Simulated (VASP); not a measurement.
# Al16N15O (a cell with a defect) in VASP: further runs

Al16N15O (a cell with a defect) is run at these levels: PBE; tasks: single point.

Program: VASP 6.6.1. These are calculated values, not measurements. Logs are shortened: lines on timing, memory, paths and dates and some standing lists are left out, and cuts for length are marked.

## Step 1: The cell of the first run

The cell holds a defect, 32 atoms: a = 6.260 Å, b = 6.260 Å, c = 10.035 Å, α = 90.00°, β = 90.00°, γ = 120.00°.

## Step 2: Single point, PBE

File INCAR:

```
SYSTEM = Al16N15O
  ALGO = Normal
  EDIFF = 1E-6
  ENCUT = 520
  GGA = PE
  ISIF = 2
  ISMEAR = 0
  LASPH = .TRUE.
  LCHARG = .FALSE.
  LREAL = Auto
  LWAVE = .FALSE.
  NBANDS = 86
  NELECT = 128.0
  NELM = 60
  PREC = Accurate
  SIGMA = 0.01
```

File KPOINTS:

```
Automatic mesh
0
Gamma
  1 1 1
  0.25 0.25 0.25
```

File POSCAR:

```
Al16N15O
1.0
    6.2595139092      0.0000000618      0.0000000000
   -3.1297570081      5.4208980298      0.0000000000
    0.0000000000      0.0000000000     10.0348065900
Al N O
16 15 1
Direct
    0.3328292369      0.1686930833      0.2481037730
    0.1665847660      0.3350988999      0.5017693243
    0.3332932337      0.1683923242      0.7507269070
    0.1665779457      0.3350064612      0.9991040697
    0.3329038559      0.6662921435      0.2482174780
    0.1772322582      0.8404565021      0.5013525373
    0.3332410616      0.6668958100      0.7506616602
    0.1676169918      0.8355533031      0.9996705259
    0.8353200514      0.1686922027      0.2481817532
    0.6611716824      0.3242923357      0.5013635207
    0.8347226849      0.1683070745      0.7506575455
    0.6659933617      0.3338992289      0.9996084945
    0.8337170492      0.6677323130      0.2403064372
    0.6619249302      0.8397162631      0.5015646742
    0.8338328083      0.6677429453      0.7523021136
    0.6661731507      0.8353510185      0.9995542511
    0.3317660817      0.1698742142      0.4390428212
    0.1679556782      0.3334219763      0.1894667352
    0.3324954995      0.1691831579      0.9400320142
    0.1680778213      0.3333251832      0.6899187231
    0.3318736681      0.6682007814      0.4390374413
    0.1678332814      0.8333349223      0.1917800937
    0.3325648877      0.6701473716      0.9399735882
    0.1662576999      0.8324567739      0.6879046722
    0.8335668538      0.1698671573      0.4390536632
    0.6678907581      0.3334272071      0.1917364682
    0.8315364221      0.1690722211      0.9399535085
    0.6690449296      0.3351574532      0.6879295864
    0.6682064267      0.8332912039      0.1915533444
    0.8323034621      0.6693699001      0.9413642660
    0.6690693169      0.8321029494      0.6880662423
    0.8324070008      0.6692971637      0.4384860598
```

Potentials or basis: VASP PAW PBE potentials, release 64 (Al, N, O).

Launch:

```
$ cat potpaw_PBE.64/Al/POTCAR potpaw_PBE.64/N/POTCAR potpaw_PBE.64/O/POTCAR > POTCAR
$ mpirun -np 1 vasp_std > vasp.out
```

OUTCAR:

```text
SYSTEM = Al16N15O
   EDIFF = 1E-6
   ENCUT = 520
   GGA = PE
   ISIF = 2
   ISMEAR = 0
   LASPH = .TRUE.
   LREAL = Auto
   NELECT = 128.0
   NELM = 60
   PREC = Accurate

 ion  position               nearest neighbor table
   1  0.333  0.169  0.248-  18 1.88  26 1.90  22 1.90  17 1.92   8 3.08  12 3.08   4 3.08   6 3.10
                            10 3.10   9 3.11   5 3.11   2 3.12  13 3.13  13 3.13   5 3.15   9 3.15
   2  0.167  0.335  0.502-  20 1.89  17 1.90  25 1.91  21 1.91   7 3.08  11 3.08   3 3.08   5 3.11
                             9 3.11   1 3.12  14 3.13   6 3.13  10 3.13  14 3.13  10 3.13   6 3.13
   3  0.333  0.168  0.751-  20 1.89  19 1.90  28 1.93  24 1.93  10 3.07   6 3.07   4 3.08  12 3.08
                             8 3.08   2 3.08  11 3.12   7 3.12  15 3.13  15 3.13   7 3.14  11 3.14
   4  0.167  0.335  0.999-  19 1.89  18 1.91  27 1.91  23 1.91  11 3.07   7 3.07   9 3.08   5 3.08
                             3 3.08   1 3.08  12 3.13  16 3.13   8 3.13   8 3.13  16 3.13  12 3.13
   5  0.333  0.666  0.248-  22 1.89  18 1.90  29 1.90  21 1.91   4 3.08  16 3.08   8 3.08  14 3.11
                             6 3.11   2 3.11   1 3.11   9 3.11  13 3.13  13 3.13   9 3.14   1 3.15
   6  0.177  0.840  0.501-  24 1.87  21 1.88  17 1.89  32 1.97  10 3.03  14 3.04   3 3.07   7 3.07
                             1 3.10   5 3.11   2 3.13   2 3.13  15 3.13  13 3.21  14 3.22  10 3.23
   7  0.333  0.667  0.751-  23 1.90  20 1.91  24 1.91  31 1.93  14 3.07   4 3.07   6 3.07   2 3.08
                            16 3.08   8 3.09   3 3.12  11 3.12  15 3.13  15 3.13  11 3.14   3 3.14
   8  0.168  0.836  1.000-  23 1.89  19 1.91  30 1.91  22 1.93  13 3.02  15 3.07   1 3.08   3 3.08
                             5 3.08   7 3.09  12 3.12  16 3.12   4 3.13   4 3.13  16 3.14  12 3.14
   9  0.835  0.169  0.248-  26 1.89  18 1.90  29 1.90  25 1.92   4 3.08  16 3.08  12 3.08  14 3.11
[... 17 lines left out ...]
  19  0.332  0.169  0.940-   4 1.89   3 1.90  12 1.90   8 1.91
  20  0.168  0.333  0.690-   2 1.89   3 1.89  11 1.91   7 1.91
  21  0.332  0.668  0.439-   6 1.88  14 1.90   2 1.91   5 1.91
  22  0.168  0.833  0.192-  13 1.88   5 1.89   1 1.90   8 1.93
[... 8 lines left out ...]
  31  0.669  0.832  0.688-  14 1.87  15 1.90   7 1.93  11 1.93
  32  0.832  0.669  0.438-  14 1.95   6 1.97  10 1.97  13 1.99

  LATTYP: Found a hexagonal cell.
 ALAT       =     6.2595139092
 C/A-ratio  =     1.6031287310

  Lattice vectors:

 A1 = (   6.2595139092,   0.0000000618,   0.0000000000)
 A2 = (  -3.1297570081,   5.4208980298,   0.0000000000)
 A3 = (   0.0000000000,   0.0000000000,  10.0348065900)

Analysis of symmetry for initial positions (statically):
=====================================================================
 Subroutine PRICEL returns:
 Original cell was already a primitive cell.

 Routine SETGRP: Setting up the symmetry group for a
 hexagonal supercell.

 Subroutine GETGRP returns: Found  1 space group operations
 (whereof  1 operations were pure point group operations)
 out of a pool of 24 trial point group operations.

The static configuration has the point symmetry C_1 .

Analysis of symmetry for dynamics (positions and initial velocities):
=====================================================================
 Subroutine PRICEL returns:
 Original cell was already a primitive cell.

 Routine SETGRP: Setting up the symmetry group for a
 hexagonal supercell.

 Subroutine GETGRP returns: Found  1 space group operations
 (whereof  1 operations were pure point group operations)
 out of a pool of 24 trial point group operations.

The dynamic configuration has the point symmetry C_1 .

 Subroutine INISYM returns: Found  1 space group operations
 (whereof  1 operations are pure point group operations),
 and found     1 'primitive' translations

----------------------------------------------------------------------------------------

                                     Primitive cell

  volume of cell :     340.5029

  direct lattice vectors                    reciprocal lattice vectors
     6.259513909  0.000000062  0.000000000     0.159756813  0.092235641  0.000000000
    -3.129757008  5.420898030  0.000000000    -0.000000002  0.184471279  0.000000000
     0.000000000  0.000000000 10.034806590     0.000000000  0.000000000  0.099653141

  length of vectors
     6.259513909  6.259513909 10.034806590     0.184471279  0.184471279  0.099653141

  position of ions in fractional coordinates (direct lattice)
     0.332829237  0.168693083  0.248103773
     0.166584766  0.335098900  0.501769324
     0.333293234  0.168392324  0.750726907
     0.166577946  0.335006461  0.999104070
     0.332903856  0.666292144  0.248217478
     0.177232258  0.840456502  0.501352537
[... 24 lines left out ...]
     0.669069317  0.832102949  0.688066242
     0.832407001  0.669297164  0.438486060

  ion indices of the primitive-cell ions
   primitive index   ion index
                 1           1
                 2           2
                 3           3
                 4           4
                 5           5
                 6           6
[... 24 lines left out ...]
                31          31
                32          32

----------------------------------------------------------------------------------------

 KPOINTS: Automatic mesh

Automatic generation of k-mesh.
 Grid dimensions read from file:
 generate k-points for:    1    1    1

 Generating k-lattice:

  Cartesian coordinates                     Fractional coordinates (reciprocal lattice)
     0.159756813  0.092235641  0.000000000     1.000000000 -0.000000000  0.000000000
    -0.000000002  0.184471279  0.000000000     0.000000000  1.000000000  0.000000000
     0.000000000  0.000000000  0.099653141     0.000000000  0.000000000  1.000000000

  Length of vectors
     0.184471279  0.184471279  0.099653141

  Shift w.r.t. Gamma in fractional coordinates (k-lattice)
     0.250000000  0.250000000  0.250000000

 Subroutine IBZKPT returns following result:
 ===========================================

 Found      6 irreducible k-points:

 Following reciprocal coordinates:
            Coordinates               Weight
  0.250000  0.250000  0.250000      2.000000
 -0.250000  0.500000  0.250000      2.000000
  0.500000  0.250000  0.250000      2.000000
 -0.250000 -0.250000  0.250000      2.000000
  0.250000  0.500000  0.250000      2.000000
  0.500000 -0.250000  0.250000      2.000000
   k-points           NKPTS =      6   k-points in BZ     NKDIM =      6   number of bands    NBANDS=     86
   number of dos      NEDOS =    301   number of ions     NIONS =     32
   total plane-waves  NPLWV = 184320
   dimension x,y,z NGX =    48 NGY =   48 NGZ =   80
   dimension x,y,z NGXF=    96 NGYF=   96 NGZF=  160
   ions per type =              16  15   1
   NGX,Y,Z   is equivalent  to a cutoff of  12.75, 12.75, 13.25 a.u.
   NGXF,Y,Z  is equivalent  to a cutoff of  25.50, 25.50, 26.51 a.u.
 SYSTEM =  Al16N15O
   PREC   = accura    normal or accurate (medium, high low for compatibility)
   ISTART =      0    job   : 0-new  1-cont  2-samecut
   ICHARG =      2    charge: 1-file 2-atom 10-const
   ISPIN  =      1    spin polarized calculation?
   LNONCOLLINEAR =      F non collinear calculations
   LSORBIT =      F    spin-orbit coupling
   LASPH  =      T    aspherical Exc in radial PAW
   ENCUT  =  520.0 eV  38.22 Ry    6.18 a.u.  11.64 11.64 18.66*2*pi/ulx,y,z
   NELM   =     60;   NELMIN=  2; NELMDL= -5     # of ELM steps
   EDIFF  = 0.1E-05   stopping-criterion for ELM
   LREAL  =      T    real-space projection
   EDIFFG = 0.1E-04   stopping-criterion for IOM
   NSW    =      0    number of steps for IOM
   IBRION =     -1    ionic relax: 0-MD 1-quasi-New 2-CG
   NFREE  =      0    steps in history (QN), initial steepest desc. (CG)
   ISIF   =      2    stress and relaxation
   ISYM   =      2    0-nonsym 1-usesym 2-fastsym
   POTIM  = 0.5000    time-step for ionic-motion
   TEBEG  =    0.0;   TEEND  =   0.0 temperature during run
   PSTRESS=    0.0 pullay stress
   NELECT =     128.0000    total number of electrons
   NUPDOWN=      -1.0000    fix difference up-down
   EMIN   =  10.00;   EMAX   =-10.00  energy-range for DOS
   EFERMI =   0.00;   METHOD = LEGACY
   ISMEAR =     0;   SIGMA  =   0.01  broadening in eV -4-tet -1-fermi 0-gaus
   EFERMI_NEDOS =   21; number of points for ismear=-14 and -15
   IALGO  =     38    algorithm
   IMIX   =      4    mixing-type and parameters
     AMIX     =   0.40;   BMIX     =  1.00
     AMIX_MAG =   1.60;   BMIX_MAG =  1.00
  volume/ion in A,a.u.               =      10.64        71.81
  Fermi-wavevector in a.u.,A,eV,Ry     =   1.181511  2.232733 18.993310  1.395969
  Thomas-Fermi vector in A             =   2.317783
   LORBIT       =      0    0 simple, 1 ext, 2 COOP (PROOUT), +10 PAW based schemes
   GGA     = PE    functional components
   LHFCALC =     F    Hartree Fock is set to
   AEXX    =    0.0000 exact exchange contribution
   IVDW    =     0    specifies the selected vdW correction
   LEPSILON=     F    determine dielectric tensor
   LRPA    =     F    only Hartree local field effects (RPA)
 non-spin polarized calculation
 Gauss-broadening in eV      SIGMA  =   0.01
  energy-cutoff  :      520.00
  volume of cell :      340.50
 maximum number of plane-waves:      9148
 NGX is ok and might be reduce to    48

 number of electron     127.9999994 magnetization

 Free energy of the ion-electron system (eV)
  ---------------------------------------------------
  ext. energy  EPLUGINS =         0.00000000
  ---------------------------------------------------
  free energy    TOTEN  =      -248.07630469 eV

  energy without entropy =     -248.07630469  energy(sigma->0) =     -248.07630469

 E-fermi :   5.6223     XC(G=0): -10.7941

 val. band max:        5.5379426427   @ k =  -0.2500  -0.2500   0.2500
 cond. band min:      11.1718518549   @ k =   0.5000   0.2500   0.2500
 fundamental gap:      5.6339092122
 Fermi energy:         5.6222781371

 k-point     1 :       0.2500    0.2500    0.2500
  band No.  band energies     occupation
      1     -13.0650      2.00000
      2      -8.4387      2.00000
      3      -8.0758      2.00000
      4      -7.9248      2.00000
      5      -7.7110      2.00000
      6      -7.5149      2.00000
[... 463 lines left out ...]
     75      12.9332      0.00000
     76      12.9872      0.00000
 [bands above 76 left out]

------------------------ aborting loop because EDIFF is reached ----------------------------------------

  FORCE on cell =-STRESS in cart. coord.  units (eV):
  Direction    XX          YY          ZZ          XY          YZ          ZX
  --------------------------------------------------------------------------------------
  -------------------------------------------------------------------------------------
  Total      -14.1361772    -16.1689416     -6.4071355     -1.6004073     -0.0456590      0.0433960
  in kB      -66.5153234    -76.0801429    -30.1476620     -7.5304382     -0.2148406      0.2041923
  external PRESSURE =     -57.5810428 kB  Pullay stress =       0.0000000 kB

 VOLUME and BASIS-vectors are now :
 -----------------------------------------------------------------------------
  energy-cutoff  :      520.00
  volume of cell :      340.50
      direct lattice vectors                 reciprocal lattice vectors
     6.259513909  0.000000062  0.000000000     0.159756813  0.092235641  0.000000000
    -3.129757008  5.420898030  0.000000000    -0.000000002  0.184471279  0.000000000
     0.000000000  0.000000000 10.034806590     0.000000000  0.000000000  0.099653141

 POSITION                                       TOTAL-FORCE (eV/Angst)
 -----------------------------------------------------------------------------------
      1.55538      0.91447      2.48967         0.105446     -0.072943      0.014008
     -0.00604      1.81654      5.03516        -0.089508      0.054630      0.001716
      1.55923      0.91284      7.53340         0.103809     -0.070435     -0.000666
     -0.00579      1.81604     10.02582        -0.116411      0.070184      0.001749
     -0.00152      3.61190      2.49081         0.122080     -0.072698     -0.005538
     -1.52104      4.55603      5.03098        -0.077580      0.042808      0.023271
[... 24 lines left out ...]
      1.58377      4.51075      6.90461        -0.154096      0.110734     -0.019475
      3.11573      3.62819      4.40012         0.089323     -0.058091      0.001440
 -----------------------------------------------------------------------------------
    total drift:                               -0.005839      0.004285      0.020952

  FREE ENERGIE OF THE ION-ELECTRON SYSTEM (eV)
  ---------------------------------------------------
  free  energy   TOTEN  =      -248.0763046902 eV

  energy  without entropy=     -248.0763046902  energy(sigma->0) =     -248.07630469
```

Wall time 5.6 min (1 thread of Intel Xeon Platinum 8559C (Emerald Rapids), shared host); peak memory 0.47 GiB.

What came out:

* Free energy: -248.0763 eV
* Largest force: 0.227 eV/Å

Forces on the atoms (eV/Å):
```
Al   0.105 -0.073  0.014
Al  -0.090  0.055  0.002
Al   0.104 -0.070 -0.001
Al  -0.116  0.070  0.002
Al   0.122 -0.073 -0.006
Al  -0.078  0.043  0.023
Al   0.094 -0.069  0.002
Al  -0.105  0.062  0.002
Al   0.112 -0.077  0.001
Al  -0.081  0.049  0.026
Al   0.100 -0.064 -0.002
Al  -0.105  0.068  0.008
Al   0.127 -0.078 -0.012
Al  -0.090  0.053 -0.033
Al   0.110 -0.067  0.000
Al  -0.117  0.072  0.003
N    0.136 -0.078 -0.017
N   -0.170  0.111 -0.003
N    0.171 -0.106 -0.002
N   -0.164  0.105 -0.003
N    0.173 -0.085 -0.001
N   -0.172  0.101 -0.018
N    0.169 -0.106  0.001
N   -0.158  0.094  0.016
N    0.155 -0.118 -0.006
N   -0.156  0.120 -0.015
N    0.171 -0.102  0.002
N   -0.157  0.101  0.012
N   -0.195  0.114  0.027
N    0.168 -0.104 -0.005
N   -0.154  0.111 -0.019
O    0.089 -0.058  0.001
```

Caveat: the k points lie up to 0.58 Å⁻¹ apart; the cell carries a net charge on a neutralising background, which shifts energy and pressure; the cell is charged against a uniform background, so pressure and absolute levels hang on convention.

## Step 3: Single point, PBE

File INCAR:

```
SYSTEM = Al16N15O
PREC     = Accurate       ! precision mode
ENCUT    = 520            ! plane-wave cutoff, eV
EDIFF    = 1E-7           ! SCF threshold, eV
ISMEAR   = 0              ! smearing method
SIGMA    = 0.01           ! smearing width, eV
LREAL    = Auto         
LASPH    = .TRUE.         ! aspherical terms in the spheres
NELM     = 60             ! most SCF steps
ALGO     = Normal         ! electronic algorithm
ISIF     = 2              ! what is computed and relaxed
LWAVE    = .FALSE.        ! write WAVECAR
LCHARG   = .FALSE.        ! write CHGCAR
GGA      = PE             ! functional
NBANDS   = 86             ! bands
NELECT   = 128.0
```

KPOINTS is that of step 2.

POSCAR, as its differences from that of step 2:

```diff
@@ -2,5 +2,5 @@
 1.0
-    6.2595139092      0.0000000618      0.0000000000
-   -3.1297570081      5.4208980298      0.0000000000
-    0.0000000000      0.0000000000     10.0348065900
+    6.2595139128      0.0000000578      0.0000000000
+   -3.1297570064      5.4208980350      0.0000000000
+    0.0000000000      0.0000000000     10.0348065929
 Al N O
```

Potentials or basis: VASP PAW PBE potentials, release 64 (Al, N, O).

Launch:

```
$ cat potpaw_PBE.64/Al/POTCAR potpaw_PBE.64/N/POTCAR potpaw_PBE.64/O/POTCAR > POTCAR
$ mpirun -np 1 vasp_std > vasp.out
```

It took 7 min on 1 thread of Intel Xeon Platinum 8559C (Emerald Rapids), shared host; peak memory 0.47 GiB.

It converged, with:

| Quantity | Value |
| --- | --- |
| Free energy | -248.0763 eV |
| Largest force | 0.227 eV/Å |

Forces on the atoms (eV/Å):
```
Al   0.105 -0.073  0.014
Al  -0.090  0.055  0.002
Al   0.104 -0.070  0.000
Al  -0.116  0.070  0.002
Al   0.122 -0.073 -0.006
Al  -0.078  0.043  0.023
Al   0.094 -0.069  0.002
Al  -0.105  0.062  0.002
Al   0.112 -0.077  0.001
Al  -0.081  0.049  0.026
Al   0.100 -0.064 -0.002
Al  -0.105  0.068  0.008
Al   0.127 -0.078 -0.012
Al  -0.090  0.052 -0.033
Al   0.110 -0.067  0.001
Al  -0.117  0.072  0.002
N    0.136 -0.078 -0.017
N   -0.170  0.111 -0.003
N    0.171 -0.106 -0.002
N   -0.164  0.105 -0.003
N    0.173 -0.085 -0.001
N   -0.171  0.101 -0.018
N    0.169 -0.106  0.001
N   -0.158  0.094  0.016
N    0.155 -0.118 -0.006
N   -0.156  0.120 -0.015
N    0.171 -0.102  0.002
N   -0.157  0.101  0.012
N   -0.195  0.114  0.027
N    0.168 -0.104 -0.005
N   -0.154  0.111 -0.019
O    0.089 -0.058  0.001
```

Levels at points of the mesh, in eV from the Fermi level:
| k point | band 62 | band 63 | band 64 | band 65 | band 66 | band 67 |
| --- | --- | --- | --- | --- | --- | --- |
| (0.25, 0.25, 0.25) | -0.38 | -0.26 | -0.08 | 5.58 | 5.77 | 6.26 |

Caveat: the k points lie up to 0.58 Å⁻¹ apart; the cell carries a net charge on a neutralising background, which shifts energy and pressure; the cell is charged against a uniform background, so pressure and absolute levels hang on convention.
